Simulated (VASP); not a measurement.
# SrO (Fm-3m) in VASP: single point with r2SCAN

Aim: the single point of SrO with r2SCAN.

Everything below comes from runs of VASP 6.6.1. Logs are shortened: lines on timing, memory, paths and dates and some standing lists are left out, and cuts for length are marked.

**1. The cell of the first run**

It takes space group Fm-3m (No. 225, cubic). The conventional cell has a = 5.133 Å, b = 5.133 Å, c = 5.133 Å, α = 90.00°, β = 90.00°, γ = 90.00°. Within 3.4 Å of Sr (site symmetry m-3m) lie 6 O at 2.57 Å. O (site symmetry m-3m) has 6 Sr at 2.57 Å within 3.4 Å.

**2. Single point, r2SCAN**

Input file POSCAR:

```
SrO
1.0
    0.0000000000      2.5663000000      2.5663000000
    2.5663000000      0.0000000000      2.5663000000
    2.5663000000      2.5663000000      0.0000000000
Sr O
1 1
Direct
    0.5000000000      0.5000000000      0.5000000000
    0.0000000000      0.0000000000      0.0000000000
```

Input file INCAR.step1:

```
SYSTEM = SrO
ALGO     = Normal         ! electronic algorithm
EDIFF    = 1E-5           ! SCF threshold, eV
ENCUT    = 660            ! plane-wave cutoff, eV
GGA      = PE             ! functional
GGA_COMPAT= .False.      
ISMEAR   = 0              ! smearing method
LASPH    = .True.         ! aspherical terms in the spheres
LCHARG   = .False.        ! write CHGCAR
LREAL    = .False.        ! projectors in reciprocal space
LWAVE    = .True.         ! write WAVECAR
NBANDS   = 15             ! bands
NELM     = 120            ! most SCF steps
PREC     = Accurate       ! precision mode
SIGMA    = 0.3            ! smearing width, eV
```

Input file INCAR.step2:

```
SYSTEM = SrO
ALGO     = Normal         ! electronic algorithm
EDIFF    = 1E-6           ! SCF threshold, eV
ENCUT    = 660            ! plane-wave cutoff, eV
GGA_COMPAT= .False.      
ISIF     = 2              ! what is computed and relaxed
ISMEAR   = 0              ! smearing method
ISTART   = 1            
LASPH    = .True.         ! aspherical terms in the spheres
LCHARG   = .False.        ! write CHGCAR
LMIXTAU  = .True.       
LREAL    = .False.        ! projectors in reciprocal space
LWAVE    = .False.        ! write WAVECAR
METAGGA  = R2SCAN         ! meta-GGA
NBANDS   = 15             ! bands
NELM     = 120            ! most SCF steps
PREC     = Accurate       ! precision mode
SIGMA    = 0.3            ! smearing width, eV
```

Input file KPOINTS:

```
k-points
0
Gamma
  8 8 8
  0 0 0
```

Potentials or basis: VASP PAW PBE potentials, release 64 (Sr_sv, O).

The run is started by

```bash
$ cat potpaw_PBE.64/Sr_sv/POTCAR potpaw_PBE.64/O/POTCAR > POTCAR
$ cp INCAR.step1 INCAR
$ mpirun -np 1 vasp_std > vasp.out
$ cp INCAR.step2 INCAR
$ mpirun -np 1 vasp_std > vasp.out
```

OUTCAR:

```text
SYSTEM = SrO
   EDIFF = 1E-6
   ENCUT = 660
   ISIF = 2
   ISMEAR = 0
   ISTART = 1
   LASPH = .True.
   LREAL = .False.
   METAGGA = R2SCAN
   NELM = 120
   PREC = Accurate

 ion  position               nearest neighbor table
   1  0.500  0.500  0.500-   2 2.57   2 2.57   2 2.57   2 2.57   2 2.57   2 2.57
   2  0.000  0.000  0.000-   1 2.57   1 2.57   1 2.57   1 2.57   1 2.57   1 2.57

  LATTYP: Found a face centered cubic cell.
 ALAT       =     5.1326000000

  Lattice vectors:

 A1 = (   0.0000000000,   2.5663000000,   2.5663000000)
 A2 = (   2.5663000000,   0.0000000000,   2.5663000000)
 A3 = (   2.5663000000,   2.5663000000,   0.0000000000)

Analysis of symmetry for initial positions (statically):
=====================================================================
 Subroutine PRICEL returns:
 Original cell was already a primitive cell.

 Routine SETGRP: Setting up the symmetry group for a
 face centered cubic supercell.

 Subroutine GETGRP returns: Found 48 space group operations
 (whereof 48 operations were pure point group operations)
 out of a pool of 48 trial point group operations.

The static configuration has the point symmetry O_h .

Analysis of symmetry for dynamics (positions and initial velocities):
=====================================================================
 Subroutine PRICEL returns:
 Original cell was already a primitive cell.

 Routine SETGRP: Setting up the symmetry group for a
 face centered cubic supercell.

 Subroutine GETGRP returns: Found 48 space group operations
 (whereof 48 operations were pure point group operations)
 out of a pool of 48 trial point group operations.

The dynamic configuration has the point symmetry O_h .

 Subroutine INISYM returns: Found 48 space group operations
 (whereof 48 operations are pure point group operations),
 and found     1 'primitive' translations

----------------------------------------------------------------------------------------

                                     Primitive cell

  volume of cell :      33.8028

  direct lattice vectors                    reciprocal lattice vectors
     0.000000000  2.566300000  2.566300000    -0.194833028  0.194833028  0.194833028
     2.566300000  0.000000000  2.566300000     0.194833028 -0.194833028  0.194833028
     2.566300000  2.566300000  0.000000000     0.194833028  0.194833028 -0.194833028

  length of vectors
     3.629296265  3.629296265  3.629296265     0.337460704  0.337460704  0.337460704

  position of ions in fractional coordinates (direct lattice)
     0.500000000  0.500000000  0.500000000
     0.000000000  0.000000000  0.000000000

  ion indices of the primitive-cell ions
   primitive index   ion index
                 1           1
                 2           2

----------------------------------------------------------------------------------------

 KPOINTS: k-points

Automatic generation of k-mesh.
 Grid dimensions read from file:
 generate k-points for:    8    8    8

 Generating k-lattice:

  Cartesian coordinates                     Fractional coordinates (reciprocal lattice)
    -0.024354129  0.024354129  0.024354129     0.125000000  0.000000000  0.000000000
     0.024354129 -0.024354129  0.024354129     0.000000000  0.125000000  0.000000000
     0.024354129  0.024354129 -0.024354129     0.000000000  0.000000000  0.125000000

  Length of vectors
     0.042182588  0.042182588  0.042182588

  Shift w.r.t. Gamma in fractional coordinates (k-lattice)
     0.000000000  0.000000000  0.000000000

 Subroutine IBZKPT returns following result:
 ===========================================

 Found     29 irreducible k-points:

 Following reciprocal coordinates:
            Coordinates               Weight
  0.000000  0.000000  0.000000      1.000000
  0.125000  0.000000  0.000000      8.000000
  0.250000  0.000000  0.000000      8.000000
  0.375000  0.000000  0.000000      8.000000
  0.500000  0.000000  0.000000      4.000000
  0.125000  0.125000  0.000000      6.000000
[... 16 lines left out ...]
  0.500000  0.250000  0.125000     48.000000
 -0.375000  0.250000  0.125000     24.000000
 [... further k-points ...]
   k-points           NKPTS =     29   k-points in BZ     NKDIM =     29   number of bands    NBANDS=     15
   number of dos      NEDOS =    301   number of ions     NIONS =      2
   total plane-waves  NPLWV =  27000
   dimension x,y,z NGX =    30 NGY =   30 NGZ =   30
   dimension x,y,z NGXF=    60 NGYF=   60 NGZF=   60
   ions per type =               1   1
   NGX,Y,Z   is equivalent  to a cutoff of  13.74, 13.74, 13.74 a.u.
   NGXF,Y,Z  is equivalent  to a cutoff of  27.48, 27.48, 27.48 a.u.
 SYSTEM =  SrO
   PREC   = accura    normal or accurate (medium, high low for compatibility)
   ISTART =      1    job   : 0-new  1-cont  2-samecut
   ICHARG =      0    charge: 1-file 2-atom 10-const
   ISPIN  =      1    spin polarized calculation?
   LNONCOLLINEAR =      F non collinear calculations
   LSORBIT =      F    spin-orbit coupling
   LASPH  =      T    aspherical Exc in radial PAW
   ENCUT  =  660.0 eV  48.51 Ry    6.96 a.u.   7.60  7.60  7.60*2*pi/ulx,y,z
   NELM   =    120;   NELMIN=  2; NELMDL=  0     # of ELM steps
   EDIFF  = 0.1E-05   stopping-criterion for ELM
   LREAL  =      F    real-space projection
   EDIFFG = 0.1E-04   stopping-criterion for IOM
   NSW    =      0    number of steps for IOM
   IBRION =     -1    ionic relax: 0-MD 1-quasi-New 2-CG
   NFREE  =      0    steps in history (QN), initial steepest desc. (CG)
   ISIF   =      2    stress and relaxation
   ISYM   =      2    0-nonsym 1-usesym 2-fastsym
   POTIM  = 0.5000    time-step for ionic-motion
   TEBEG  =    0.0;   TEEND  =   0.0 temperature during run
   PSTRESS=    0.0 pullay stress
   NELECT =      16.0000    total number of electrons
   NUPDOWN=      -1.0000    fix difference up-down
   EMIN   =  10.00;   EMAX   =-10.00  energy-range for DOS
   EFERMI =   0.00;   METHOD = LEGACY
   ISMEAR =     0;   SIGMA  =   0.30  broadening in eV -4-tet -1-fermi 0-gaus
   EFERMI_NEDOS =   21; number of points for ismear=-14 and -15
   IALGO  =     38    algorithm
   IMIX   =      4    mixing-type and parameters
     AMIX     =   0.40;   BMIX     =  1.00
     AMIX_MAG =   1.60;   BMIX_MAG =  1.00
  volume/ion in A,a.u.               =      16.90       114.06
  Fermi-wavevector in a.u.,A,eV,Ry     =   1.275843  2.410995 22.147245  1.627777
  Thomas-Fermi vector in A             =   2.408533
   LORBIT       =      0    0 simple, 1 ext, 2 COOP (PROOUT), +10 PAW based schemes
   METAGGA = R2SCAN    functional components
   LHFCALC =     F    Hartree Fock is set to
   AEXX    =    0.0000 exact exchange contribution
   IVDW    =     0    specifies the selected vdW correction
   LEPSILON=     F    determine dielectric tensor
   LRPA    =     F    only Hartree local field effects (RPA)
 non-spin polarized calculation
 Gauss-broadening in eV      SIGMA  =   0.30
  energy-cutoff  :      660.00
  volume of cell :       33.80
 maximum number of plane-waves:      1316
   NGX = 15   NGY = 15   NGZ = 15

 number of electron      15.9999997 magnetization

 Free energy of the ion-electron system (eV)
  ---------------------------------------------------
  ext. energy  EPLUGINS =         0.00000000
  ---------------------------------------------------
  free energy    TOTEN  =       -27.05510775 eV

  energy without entropy =      -27.05510775  energy(sigma->0) =      -27.05510775

 E-fermi :   2.5890     XC(G=0): -10.6135

 val. band max:        1.3650865774   @ k =   0.0000   0.0000   0.0000
 cond. band min:       5.1075049246   @ k =   0.5000   0.5000   0.0000
 fundamental gap:      3.7424183473
 Fermi energy:         2.5890163720

 k-point     1 :       0.0000    0.0000    0.0000
  band No.  band energies     occupation
      1     -32.0849      2.00000
      2     -14.6685      2.00000
      3     -13.1024      2.00000
      4     -13.1024      2.00000
      5     -13.1024      2.00000
      6       1.3651      2.00000
      7       1.3651      2.00000
      8       1.3651      2.00000
      9       6.0682      0.00000
     10       8.1575      0.00000
     11       8.1575      0.00000
     12       8.1575      0.00000
     13      10.4910      0.00000
     14      10.4910      0.00000
     15      14.6978      0.00000

 k-point     2 :       0.1250    0.0000    0.0000
  band No.  band energies     occupation
      1     -32.0643      2.00000
      2     -14.9593      2.00000
      3     -13.1139      2.00000
      4     -13.1139      2.00000
      5     -12.8621      2.00000
      6       0.9384      2.00000
      7       1.1693      2.00000
      8       1.1693      2.00000
      9       6.7536      0.00000
     10       7.9962      0.00000
     11       8.4714      0.00000
     12       8.4714      0.00000
     13      10.9083      0.00000
     14      10.9083      0.00000
     15      15.7249      0.00000

 k-point     3 :       0.2500    0.0000    0.0000
  band No.  band energies     occupation
      1     -32.0140      2.00000
      2     -15.4783      2.00000
      3     -13.1416      2.00000
      4     -13.1416      2.00000
      5     -12.4654      2.00000
      6       0.1308      2.00000
      7       0.7441      2.00000
      8       0.7441      2.00000
      9       7.9232      0.00000
     10       8.3003      0.00000
     11       9.3247      0.00000
     12       9.3247      0.00000
     13      11.9553      0.00000
     14      11.9553      0.00000
     15      17.7807      0.00000

 k-point     4 :       0.3750    0.0000    0.0000
  band No.  band energies     occupation
      1     -31.9630      2.00000
      2     -15.8864      2.00000
      3     -13.1687      2.00000
      4     -13.1687      2.00000
      5     -12.1799      2.00000
      6      -0.5193      2.00000
      7       0.3690      2.00000
      8       0.3690      2.00000
      9       8.2537      0.00000
     10       9.8256      0.00000
     11      10.3704      0.00000
     12      10.3704      0.00000
     13      13.2497      0.00000
     14      13.2497      0.00000
     15      17.8225      0.00000
[... 307 lines left out ...]
 k-point    22 :       0.3750    0.2500    0.1250
  band No.  band energies     occupation
      1     -31.9776      2.00000
      2     -15.4984      2.00000
      3     -13.3611      2.00000
      4     -13.2003      2.00000
      5     -12.5135      2.00000
      6      -0.0774      2.00000
      7       0.6710      2.00000
      8       1.0990      2.00000
      9       6.9493      0.00000
     10       8.6372      0.00000
     11      10.2238      0.00000
     12      10.6200      0.00000
     13      12.1034      0.00000
     14      12.9629      0.00000
     15      18.9822      0.00000

 k-point    23 :       0.5000    0.2500    0.1250
  band No.  band energies     occupation
      1     -31.9372      2.00000
      2     -15.6583      2.00000
      3     -13.4659      2.00000
      4     -13.2768      2.00000
      5     -12.4522      2.00000
      6      -0.1441      2.00000
      7       0.4302      2.00000
      8       0.8560      2.00000
      9       7.4658      0.00000
     10       9.2096      0.00000
     11      11.0102      0.00000
     12      11.0987      0.00000
     13      13.2510      0.00000
     14      14.2116      0.00000
     15      16.7421      0.00000

 k-point    24 :      -0.3750    0.2500    0.1250
  band No.  band energies     occupation
      1     -31.9204      2.00000
      2     -15.7220      2.00000
      3     -13.4871      2.00000
      4     -13.3348      2.00000
      5     -12.4255      2.00000
      6      -0.1790      2.00000
      7       0.5034      2.00000
      8       0.5857      2.00000
      9       8.3033      0.00000
     10       8.6825      0.00000
     11      11.4317      0.00000
     12      11.5356      0.00000
     13      13.7753      0.00000
     14      15.1077      0.00000
     15      15.8339      0.00000

 [... further k-points ...]

------------------------ aborting loop because EDIFF is reached ----------------------------------------

  FORCE on cell =-STRESS in cart. coord.  units (eV):
  Direction    XX          YY          ZZ          XY          YZ          ZX
  --------------------------------------------------------------------------------------
  -------------------------------------------------------------------------------------
  Total        0.4186567      0.4186567      0.4186567      0.0000000     -0.0000000     -0.0000000
  in kB       19.8434149     19.8434149     19.8434149      0.0000000     -0.0000000     -0.0000000
  external PRESSURE =      19.8434149 kB  Pullay stress =       0.0000000 kB

 VOLUME and BASIS-vectors are now :
 -----------------------------------------------------------------------------
  energy-cutoff  :      660.00
  volume of cell :       33.80
      direct lattice vectors                 reciprocal lattice vectors
     0.000000000  2.566300000  2.566300000    -0.194833028  0.194833028  0.194833028
     2.566300000  0.000000000  2.566300000     0.194833028 -0.194833028  0.194833028
     2.566300000  2.566300000  0.000000000     0.194833028  0.194833028 -0.194833028

 POSITION                                       TOTAL-FORCE (eV/Angst)
 -----------------------------------------------------------------------------------
      2.56630      2.56630      2.56630         0.000000     -0.000000     -0.000000
      0.00000      0.00000      0.00000        -0.000000      0.000000      0.000000
 -----------------------------------------------------------------------------------
    total drift:                               -0.000000      0.000000      0.000000

  FREE ENERGIE OF THE ION-ELECTRON SYSTEM (eV)
  ---------------------------------------------------
  free  energy   TOTEN  =       -27.0551077500 eV

  energy  without entropy=      -27.0551077499  energy(sigma->0) =      -27.05510775
```

Wall time 72 s (1 thread of Intel Xeon (Emerald Rapids), shared host); peak memory 0.18 GiB.

Results:

| Quantity | Value |
| --- | --- |
| Free energy | -27.0551 eV |
| Pressure | 2.0 GPa |
| Band gap on the k mesh | 3.74 eV (least direct gap 3.82 eV) |

Caveat: so wide a smearing shifts energies and pressures; the PAW data sets were made with another functional, which shifts forces and pressure a little.
